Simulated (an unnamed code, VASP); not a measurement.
# AlGa3N4: VASP beside the unnamed code

Contents of INCAR:

```
SYSTEM = AlGa3N4
PREC = Accurate
ENCUT = 520
EDIFF = 1E-6
ISMEAR = 0
SIGMA = 0.05
LREAL = .FALSE.
LASPH = .TRUE.
NELM = 100
ALGO = Normal
ISIF = 2
LWAVE = .FALSE.
LCHARG = .FALSE.
NBANDS = 41
```

KPOINTS

```
regular mesh
0
G
  6 6 6
  0 0 0
```

The input POSCAR:

```
AlGa3N4
1.0
    4.4716853600      0.0000000000      0.0000000000
    0.0000000000      4.4716853600      0.0000000000
    0.0000000000      0.0000000000      4.4716853600
Al Ga N
1 3 4
Direct
    0.0000000000      0.0000000000      0.0000000000
    0.5000000000      0.5000000000     -0.0223629330
    0.5000000000      0.0000000000      0.5000000000
    0.0000000000      0.5000000000      0.5000000000
    0.7557144200      0.7557144200      0.2442855800
    0.7557144200      0.2442855800      0.7557144200
    0.2442855800      0.7557144200      0.7557144200
    0.2442855800      0.2442855800      0.2442855800
```

Input for the unnamed code:

```yaml
crystal:
  lattice:
    - [4.47168536, 0.0, 0.0]
    - [0.0, 4.47168536, 0.0]
    - [0.0, 0.0, 4.47168536]
  atoms:
    - { symbol: Al, position: [0.0, 0.0, 0.0] }
    - { symbol: Ga, position: [0.5, 0.5, -0.022362933] }
    - { symbol: Ga, position: [0.5, 0.0, 0.5] }
    - { symbol: Ga, position: [0.0, 0.5, 0.5] }
    - { symbol: "N", position: [0.75571442, 0.75571442, 0.24428558] }
    - { symbol: "N", position: [0.75571442, 0.24428558, 0.75571442] }
    - { symbol: "N", position: [0.24428558, 0.75571442, 0.75571442] }
    - { symbol: "N", position: [0.24428558, 0.24428558, 0.24428558] }
basis:
  ecutwfc: 420
kpoints:
  mp_grid: { grid: [6, 6, 6] }
hamiltonian:
  xc: lda
scf:
  occupations: { method: gaussian, width: 0.05 }
output:
  forces: true
  stress: true
  eigenvalues: true
```

Alike in both runs: task single point; functional LDA; k mesh 6 × 6 × 6; occupations gaussian, width 0.05 eV; no spin polarisation.

|  | VASP | unnamed code |
| --- | --- | --- |
| version | VASP 6.6.1 | unnamed code |
| potentials or method | VASP PAW LDA potentials, release 64 (Al, Ga_d, N) | scalar-relativistic, plane waves, PAW |
| plane-wave cutoff (eV) | 520 | 420 |
| valence electrons in the cell | 62 | 62 |

VASP gave:

| Item | Value |
| --- | --- |
| gap on the k mesh at the Fermi level (eV) | 2.29 |
| least direct gap on the mesh (eV) | 2.29 |
| pressure (GPa) | -4.6 |
| traceless stress, the component that is largest in VASP (GPa) | -1.30 |
| rms of the force components (eV/Å) | 0.410 |

Q: Estimate the unnamed code's values.

A: gap on the k mesh at the Fermi level (eV): 2.27; least direct gap on the mesh (eV): 2.27; pressure (GPa): -5.5; traceless stress, the component that is largest in VASP (GPa): -1.23; rms of the force components (eV/Å): 0.404.

LDA's correlation is that of Perdew and Zunger in VASP and of Perdew and Wang (1992) in the unnamed code. Atom by atom the forces differ by 0.014 eV/Å (rms over components).

How long it took:

- unnamed code: 14 s of wall time on 2 threads of an AMD EPYC 7R43 (Zen 3), started by `dft run input.yaml --threads 2 --pin off --max-ram 5120MiB --backend cpu --events-out ev --progress --plain --runs-dir out`.

Each time is that of a single run on a shared host, so it is rough. A time includes anything else that the run computed. The unnamed code was a development build. These times show the scale of the cost.
